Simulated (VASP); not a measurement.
Here is a VASP 6.6.1 calculation.

Contents of INCAR:

```
PREC = Accurate ; ENCUT = 500
EDIFF = 1E-6 ; ISMEAR = 0
SIGMA = 0.05 ; LREAL = False
LASPH = True ; NELM = 120
ALGO = Normal ; ISIF = 2
LWAVE = False ; LCHARG = True
GGA = CA ; LELF = True
LVHAR = True ; NBANDS = 23
GGA_COMPAT = False
```

KPOINTS

```
regular mesh
0
Gamma
  6 6 4
```

File POSCAR:

```
KNaICl
1.0
    4.2422128176      0.0000000000      0.0000000000
    0.0000000000      4.2422128176      0.0000000000
    0.0000000000      0.0000000000      6.3817315724
K Na I Cl
1 1 1 1
Direct
    0.5000000000      0.5000000000      0.5000000000
    0.0000000000      0.0000000000      0.0000000000
    0.5000000000      0.5000000000      0.0000000000
    0.0000000000      0.0000000000      0.5000000000
```

Potentials or basis: VASP PAW LDA potentials, release 64 (K_sv, Na_pv, I, Cl).

The run is started by

```sh
$ cat potpaw_LDA.64/K_sv/POTCAR potpaw_LDA.64/Na_pv/POTCAR potpaw_LDA.64/I/POTCAR potpaw_LDA.64/Cl/POTCAR > POTCAR
$ mpirun -np 1 vasp_std > vasp.out
```

Question: Estimate the pressure.

Answer: 1.4 GPa.

Question: What does it give for the band gap on the k mesh?

Answer: 4.16 eV (least direct gap 4.21 eV).

Stress tensor (GPa, compression positive):
```
1.50 0.00 0.00
0.00 1.50 0.00
0.00 0.00 1.18
```

Caveat: spin-orbit coupling is left out, which moves the levels of the heavy elements. A k mesh can miss the band edges.

Time and hardware: the LDA single point behind this (4 atoms in its input) took 1.9 min (wall time) on one MPI rank of Intel Xeon 8481C. The host was shared with other jobs, which can slow a run.
